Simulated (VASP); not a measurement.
# MgRe (P4/mmm) in VASP: relaxation of cell and atoms with PBE

Aim: the relaxation of cell and atoms of MgRe with PBE.

All numbers are computed with VASP 6.6.1; they aren't measurements. Logs are shortened: lines on timing, memory, paths and dates and some standing lists are left out, and cuts for length are marked.

## Step 1: The cell of the first run

The structure is tetragonal, space group P4/mmm (No. 123). Conventional cell: a = 3.788 Å, b = 3.788 Å, c = 2.893 Å, α = 90.00°, β = 90.00°, γ = 90.00°. Within 3.5 Å of Mg (site symmetry 4/mmm) lie 4 Re at 2.68 Å and 2 Mg at 2.89 Å. Within 3.5 Å of Re (site symmetry 4/mmm) lie 4 Mg at 2.68 Å and 2 Re at 2.89 Å.

The cell was generated, and may not be a known phase.

## Step 2: Relaxation of cell and atoms, PBE

Contents of INCAR:

```
PREC     = Accurate       # precision mode
ENCUT    = 600            # plane-wave cutoff, eV
EDIFF    = 1E-7           # SCF threshold, eV
ISMEAR   = 0              # smearing method
SIGMA    = 0.2            # smearing width, eV
LREAL    = False          # projectors in reciprocal space
LASPH    = True           # aspherical terms in the spheres
NELM     = 120            # most SCF steps
ALGO     = Normal         # electronic algorithm
ISIF     = 3              # what is computed and relaxed
LWAVE    = False          # write WAVECAR
LCHARG   = False          # write CHGCAR
GGA      = PE             # functional
IBRION   = 2              # ionic algorithm
NSW      = 36             # ionic steps
EDIFFG   = -0.08          # ionic threshold
GGA_COMPAT= False        
NELMIN   = 4
```

Contents of KPOINTS:

```
regular mesh
0
Gamma
  5 5 7
```

Contents of POSCAR:

```
MgRe
1.0
    3.7879184800      0.0000000000      0.0000000000
    0.0000000000      3.7879184800      0.0000000000
    0.0000000000      0.0000000000      2.8928591100
Mg Re
1 1
Direct
    0.0000000000      0.0000000000      0.5000000000
    0.5000000000      0.5000000000      0.5000000000
```

Potentials or basis: VASP PAW PBE potentials, release 64 (Mg, Re).

Command:

```
cat potpaw_PBE.64/Mg/POTCAR potpaw_PBE.64/Re/POTCAR > POTCAR
mpirun -np 1 vasp_std > vasp.out
```

OUTCAR:

```text
PREC = Accurate
   ENCUT = 600
   EDIFF = 1E-7
   ISMEAR = 0
   LREAL = False
   LASPH = True
   NELM = 120
   ISIF = 3
   GGA = PE
   IBRION = 2
   NSW = 36
   EDIFFG = -0.08
   NELMIN = 4

 ion  position               nearest neighbor table
   1  0.000  0.000  0.500-   2 2.68   2 2.68   2 2.68   2 2.68
   2  0.500  0.500  0.500-   1 2.68   1 2.68   1 2.68   1 2.68

  LATTYP: Found a simple tetragonal cell.
 ALAT       =     3.7879184800
 C/A-ratio  =     0.7637068024

  Lattice vectors:

 A1 = (   3.7879184800,   0.0000000000,   0.0000000000)
 A2 = (   0.0000000000,   3.7879184800,   0.0000000000)
 A3 = (   0.0000000000,   0.0000000000,   2.8928591100)

Analysis of symmetry for initial positions (statically):
=====================================================================
 Subroutine PRICEL returns:
 Original cell was already a primitive cell.

 Routine SETGRP: Setting up the symmetry group for a
 simple tetragonal supercell.

 Subroutine GETGRP returns: Found 16 space group operations
 (whereof 16 operations were pure point group operations)
 out of a pool of 16 trial point group operations.

The static configuration has the point symmetry D_4h.

Analysis of symmetry for dynamics (positions and initial velocities):
=====================================================================
 Subroutine PRICEL returns:
 Original cell was already a primitive cell.

 Routine SETGRP: Setting up the symmetry group for a
 simple tetragonal supercell.

 Subroutine GETGRP returns: Found 16 space group operations
 (whereof 16 operations were pure point group operations)
 out of a pool of 16 trial point group operations.

The dynamic configuration has the point symmetry D_4h.

 Subroutine INISYM returns: Found 16 space group operations
 (whereof 16 operations are pure point group operations),
 and found     1 'primitive' translations

----------------------------------------------------------------------------------------

                                     Primitive cell

  volume of cell :      41.5077

  direct lattice vectors                    reciprocal lattice vectors
     3.787918480  0.000000000  0.000000000     0.263997234  0.000000000  0.000000000
     0.000000000  3.787918480  0.000000000     0.000000000  0.263997234  0.000000000
     0.000000000  0.000000000  2.892859110     0.000000000  0.000000000  0.345678777

  length of vectors
     3.787918480  3.787918480  2.892859110     0.263997234  0.263997234  0.345678777

  position of ions in fractional coordinates (direct lattice)
     0.000000000  0.000000000  0.500000000
     0.500000000  0.500000000  0.500000000

  ion indices of the primitive-cell ions
   primitive index   ion index
                 1           1
                 2           2

----------------------------------------------------------------------------------------

 KPOINTS: regular mesh

Automatic generation of k-mesh.
 Grid dimensions read from file:
 generate k-points for:    5    5    7

 Generating k-lattice:

  Cartesian coordinates                     Fractional coordinates (reciprocal lattice)
     0.052799447  0.000000000  0.000000000     0.200000000  0.000000000  0.000000000
     0.000000000  0.052799447  0.000000000     0.000000000  0.200000000  0.000000000
     0.000000000  0.000000000  0.049382682     0.000000000  0.000000000  0.142857143

  Length of vectors
     0.052799447  0.052799447  0.049382682

  Shift w.r.t. Gamma in fractional coordinates (k-lattice)
     0.000000000  0.000000000  0.000000000

 Subroutine IBZKPT returns following result:
 ===========================================

 Found     24 irreducible k-points:

 Following reciprocal coordinates:
            Coordinates               Weight
  0.000000  0.000000  0.000000      1.000000
  0.200000  0.000000  0.000000      4.000000
  0.400000  0.000000  0.000000      4.000000
  0.200000  0.200000  0.000000      4.000000
  0.400000  0.200000  0.000000      8.000000
  0.400000  0.400000  0.000000      4.000000
[... 16 lines left out ...]
  0.400000  0.200000  0.428571     16.000000
  0.400000  0.400000  0.428571      8.000000
   k-points           NKPTS =     24   k-points in BZ     NKDIM =     24   number of bands    NBANDS=      8
   number of dos      NEDOS =    301   number of ions     NIONS =      2
   total plane-waves  NPLWV =  21600
   dimension x,y,z NGX =    30 NGY =   30 NGZ =   24
   dimension x,y,z NGXF=    60 NGYF=   60 NGZF=   48
   ions per type =               1   1
   NGX,Y,Z   is equivalent  to a cutoff of  13.17, 13.17, 13.79 a.u.
   NGXF,Y,Z  is equivalent  to a cutoff of  26.33, 26.33, 27.58 a.u.
 SYSTEM =  unknown system
   PREC   = accura    normal or accurate (medium, high low for compatibility)
   ISTART =      0    job   : 0-new  1-cont  2-samecut
   ICHARG =      2    charge: 1-file 2-atom 10-const
   ISPIN  =      1    spin polarized calculation?
   LNONCOLLINEAR =      F non collinear calculations
   LSORBIT =      F    spin-orbit coupling
   LASPH  =      T    aspherical Exc in radial PAW
   ENCUT  =  600.0 eV  44.10 Ry    6.64 a.u.   7.57  7.57  5.78*2*pi/ulx,y,z
   NELM   =    120;   NELMIN=  4; NELMDL= -5     # of ELM steps
   EDIFF  = 0.1E-06   stopping-criterion for ELM
   LREAL  =      F    real-space projection
   EDIFFG = -.8E-01   stopping-criterion for IOM
   NSW    =     36    number of steps for IOM
   IBRION =      2    ionic relax: 0-MD 1-quasi-New 2-CG
   NFREE  =      1    steps in history (QN), initial steepest desc. (CG)
   ISIF   =      3    stress and relaxation
   ISYM   =      2    0-nonsym 1-usesym 2-fastsym
   POTIM  = 0.5000    time-step for ionic-motion
   TEBEG  =    0.0;   TEEND  =   0.0 temperature during run
   PSTRESS=    0.0 pullay stress
   NELECT =       9.0000    total number of electrons
   NUPDOWN=      -1.0000    fix difference up-down
   EMIN   =  10.00;   EMAX   =-10.00  energy-range for DOS
   EFERMI =   0.00;   METHOD = LEGACY
   ISMEAR =     0;   SIGMA  =   0.20  broadening in eV -4-tet -1-fermi 0-gaus
   EFERMI_NEDOS =   21; number of points for ismear=-14 and -15
   IALGO  =     38    algorithm
   IMIX   =      4    mixing-type and parameters
     AMIX     =   0.40;   BMIX     =  1.00
     AMIX_MAG =   1.60;   BMIX_MAG =  1.00
  volume/ion in A,a.u.               =      20.75       140.05
  Fermi-wavevector in a.u.,A,eV,Ry     =   0.983512  1.858567 13.160849  0.967295
  Thomas-Fermi vector in A             =   2.114675
   LORBIT       =      0    0 simple, 1 ext, 2 COOP (PROOUT), +10 PAW based schemes
   GGA     = PE    functional components
   LHFCALC =     F    Hartree Fock is set to
   AEXX    =    0.0000 exact exchange contribution
   IVDW    =     0    specifies the selected vdW correction
   LEPSILON=     F    determine dielectric tensor
   LRPA    =     F    only Hartree local field effects (RPA)
 conjugate gradient relaxation of ions
 non-spin polarized calculation
 Gauss-broadening in eV      SIGMA  =   0.20
  energy-cutoff  :      600.00
  volume of cell :       41.51
 maximum number of plane-waves:      1411
 NGX is ok and might be reduce to    30

--------------------------------------- Ionic step        1  -------------------------------------------

 number of electron       8.9999999 magnetization

 Free energy of the ion-electron system (eV)
  ---------------------------------------------------
  ext. energy  EPLUGINS =         0.00000000
  ---------------------------------------------------
  free energy    TOTEN  =       -10.74099929 eV

  energy without entropy =      -10.69825680  energy(sigma->0) =      -10.71962805

 E-fermi :   3.1841     XC(G=0): -10.2506

 val. band max:        3.1703678606   @ k =   0.4000   0.4000   0.2857
 cond. band min:       3.1874692990   @ k =   0.4000   0.0000   0.4286
 fundamental gap:      0.0171014383
 Fermi energy:         3.1841255213

 k-point     1 :       0.0000    0.0000    0.0000
  band No.  band energies     occupation
      1      -3.7585      2.00000
      2       0.5963      2.00000
      3       0.9292      2.00000
      4       2.6547      1.99982
      5       4.7471      0.00000
      6       4.7471      0.00000
      7       7.0925      0.00000
      8       7.0925      0.00000

 k-point     2 :       0.2000    0.0000    0.0000
  band No.  band energies     occupation
      1      -3.2745      2.00000
      2       0.6134      2.00000
      3       0.9977      2.00000
      4       2.2893      2.00000
      5       4.6069      0.00000
      6       4.7663      0.00000
      7       5.1440      0.00000
      8       7.9793      0.00000
[... 334 lines left out ...]
 POSITION                                       TOTAL-FORCE (eV/Angst)
 -----------------------------------------------------------------------------------
     -0.00000      0.00000      1.30183         0.000000      0.000000      0.000000
      1.88588      1.88588      1.30183        -0.000000      0.000000      0.000000
 -----------------------------------------------------------------------------------
    total drift:                                0.000000      0.000000      0.000000

  FREE ENERGIE OF THE ION-ELECTRON SYSTEM (eV)
  ---------------------------------------------------
  free  energy   TOTEN  =       -11.2233302536 eV

  energy  without entropy=      -11.1874844160  energy(sigma->0) =      -11.20540733

--------------------------------------- Ionic step        4  -------------------------------------------

 number of electron       8.9999999 magnetization

 Free energy of the ion-electron system (eV)
  ---------------------------------------------------
  ext. energy  EPLUGINS =         0.00000000
  ---------------------------------------------------
  free energy    TOTEN  =       -11.22451208 eV

  energy without entropy =      -11.18796082  energy(sigma->0) =      -11.20623645

 E-fermi :   4.3504     XC(G=0): -10.7680

 val. band max:        4.3451833483   @ k =   0.4000   0.0000   0.2857
 cond. band min:       4.3785770514   @ k =   0.2000   0.0000   0.4286
 fundamental gap:      0.0333937031
 Fermi energy:         4.3504367346

 k-point     1 :       0.0000    0.0000    0.0000
  band No.  band energies     occupation
      1      -3.4627      2.00000
      2       0.5550      2.00000
      3       1.4830      2.00000
      4       3.3566      2.00000
      5       6.7867      0.00000
      6       6.7867      0.00000
      7       7.5270      0.00000
      8       7.5270      0.00000

 k-point     2 :       0.2000    0.0000    0.0000
  band No.  band energies     occupation
      1      -2.9789      2.00000
      2       0.5643      2.00000
      3       1.5309      2.00000
      4       2.9382      2.00000
      5       5.7174      0.00000
      6       6.6853      0.00000
      7       6.8012      0.00000
      8       8.4791      0.00000
[... 262 lines left out ...]
 POSITION                                       TOTAL-FORCE (eV/Angst)
 -----------------------------------------------------------------------------------
     -0.00000      0.00000      1.29616         0.000000      0.000000      0.000000
      1.88556      1.88556      1.29616        -0.000000      0.000000      0.000000
 -----------------------------------------------------------------------------------
    total drift:                                0.000000      0.000000      0.000000

  FREE ENERGIE OF THE ION-ELECTRON SYSTEM (eV)
  ---------------------------------------------------
  free  energy   TOTEN  =       -11.2245120824 eV

  energy  without entropy=      -11.1879608152  energy(sigma->0) =      -11.20623645

 reached required accuracy - stopping structural energy minimisation
```

Wall time 35 s (1 thread of Intel Xeon 8481C, shared host); peak memory 0.17 GiB.

Results:

* Free energy: -11.2245 eV
* Relaxed volume: 18.43 Å³/atom
* Relaxed cell: a = 3.771 Å, b = 3.771 Å, c = 2.592 Å, α = 90.00°, β = 90.00°, γ = 90.00°
* Space group after relaxing (to 0.1 Å): P4/mmm (No. 123)
* Energy gained by relaxing: 241.8 meV/atom
* Ionic steps: 4
* Pressure after relaxing: -0.5 GPa
* Band gap on the k mesh: zero (an odd number of electrons rules out a gap without spin polarisation)

Step by step:
```tsv
step	energy change (eV)	largest force (eV/Å)	pressure (GPa)	volume (Å³)
1	0.0000	0.0000	-10.54	41.51
2	-0.0420	0.0000	18.00	33.43
3	-0.4823	0.0000	-1.12	37.04
4	-0.4835	0.0000	-0.48	36.87
```

Final structure:
```yaml
crystal:
  lattice:
    - [3.77113, 0.00000, 0.00000]
    - [0.00000, 3.77113, 0.00000]
    - [0.00000, 0.00000, 2.59232]
  atoms:
    - { symbol: Mg, position: [0.00000, 0.00000, 0.50000] }
    - { symbol: Re, position: [0.50000, 0.50000, 0.50000] }
```

Caveat: spin-orbit coupling is left out, which moves the levels of the heavy elements.

The gap in the log of VASP goes by the Fermi energy; the results here count the filled bands.